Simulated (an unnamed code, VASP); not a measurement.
# One calculation of BN, two programs

```
N B
1.0
     4.88009    0.00000    0.00000
     0.00000    2.59146    0.00000
     0.00000    0.00000    4.29205
N B
4 4
Cartesian
  1.5671 1.9436 0.4570
  3.3129 0.6479 3.8350
  0.8729 0.6479 2.6031
  4.0072 1.9436 1.6890
  1.6612 0.6479 3.8933
  0.7788 1.9436 1.7473
  4.1013 0.6479 2.5448
  3.2188 1.9436 0.3987
```

Alike in both runs: functional LDA; k mesh 6 × 10 × 6; occupations fermi-dirac, width 0.05 eV; no spin polarisation.

|  | VASP | unnamed code |
| --- | --- | --- |
| version | VASP 6.6.1 | unnamed code |
| potentials or method | VASP PAW LDA potentials, release 64 (N, B), cutoff 520 eV | all-electron LAPW, scalar-relativistic |
| task | single point | band structure |

|  | VASP | unnamed code | unnamed code less VASP |
| --- | --- | --- | --- |
| gap on the k mesh at the Fermi level (eV) | 5.52 | 5.52 | +0.007 |
| least direct gap on the mesh (eV) | 6.10 | 6.10 | +0.006 |
| pressure (GPa) | -11.0 | -11.5 | -0.57 |
| traceless stress, the component that is largest in VASP (GPa) | 0.77 | 0.84 | +0.073 |
| rms of the force components (eV/Å) | 0.044 | 0.049 | +0.0057 |

LDA's correlation is that of Perdew and Zunger in VASP and of Perdew and Wang (1992) in the unnamed code. Atom by atom the forces differ by 0.011 eV/Å (rms over components). The unnamed code ran all-electron here, and VASP with PAW potentials.

How long it took:

|  | VASP | unnamed code |
| --- | --- | --- |
| wall time | not given | 12 s |
| run on | 1 core | 4 threads |
| processor | Intel Xeon Platinum 8259CL (Skylake/Cascade Lake) | Intel Xeon 6975P-C (Granite Rapids) |
| launch command | `mpirun -np 1 vasp_std > vasp.out` | `dft run input.yaml --threads 4 --pin off --max-ram 12288MiB --backend cpu --events-out ev --progress --plain --runs-dir out` |

Each run was timed once on a host shared with other jobs, which can slow it. A time includes anything else that the run computed. The unnamed code was a development build. These times show the scale of the cost.
